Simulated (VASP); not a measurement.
Input of a VASP 6.6.1 run:

The input INCAR:

```
SYSTEM = NiMoIrPdW
ALGO     = Normal         ! electronic algorithm
EDIFF    = 1E-6           ! SCF threshold, eV
ENCUT    = 520            ! plane-wave cutoff, eV
GGA      = PE             ! functional
ISIF     = 2              ! what is computed and relaxed
ISMEAR   = -1             ! smearing method
ISPIN    = 2              ! spin polarisation
LASPH    = .True.         ! aspherical terms in the spheres
LCHARG   = .False.        ! write CHGCAR
LMAXMIX  = 4              ! l up to which the mixer works
LORBIT   = 11             ! projections on sites
LREAL    = .False.        ! projectors in reciprocal space
LWAVE    = .False.        ! write WAVECAR
MAGMOM   = 1 1 0 0.6 0    ! initial moments
NBANDS   = 40             ! bands
NELM     = 150            ! most SCF steps
PREC     = Accurate       ! precision mode
SIGMA    = 0.05           ! smearing width, eV
```

KPOINTS

```
k-points
0
Gamma
  5 5 4
  0 0 0
```

Contents of POSCAR:

```
NiMoIrPdW
1.0
    4.0906566435      0.0000000000      0.0000000000
   -2.0453283217      3.5426149963      0.0000000000
    0.0000000000      0.0000000000      5.3430879184
Ni Mo Pd Ir W
1 1 1 1 1
Direct
    0.0000000000      0.0000000000      0.0222100000
    0.6666700000      0.3333300000      0.4599600000
    0.3333300000      0.6666700000      0.7460100000
    0.3333300000      0.6666700000      0.2564100000
    0.6666700000      0.3333300000      0.9998500000
```

Potentials or basis: VASP PAW PBE potentials, release 64 (Ni, Mo_sv, Pd, Ir, W_sv).

Run with:

```console
$ cat potpaw_PBE.64/Ni/POTCAR potpaw_PBE.64/Mo_sv/POTCAR potpaw_PBE.64/Pd/POTCAR potpaw_PBE.64/Ir/POTCAR potpaw_PBE.64/W_sv/POTCAR > POTCAR
$ mpirun -np 1 vasp_std > vasp.out
```

(1) Estimate the pressure.

(2) What does it give for the net moment?

Results:

(1) 10.5 GPa.

(2) 0.00 μB per cell.

Caveat: the cell stands under pressure; the moments typed at the start vanished in this run.

The PBE single point behind this (5 atoms in its input) took 8.3 min on one MPI rank of Intel Xeon 8259CL. The host was shared with other jobs.
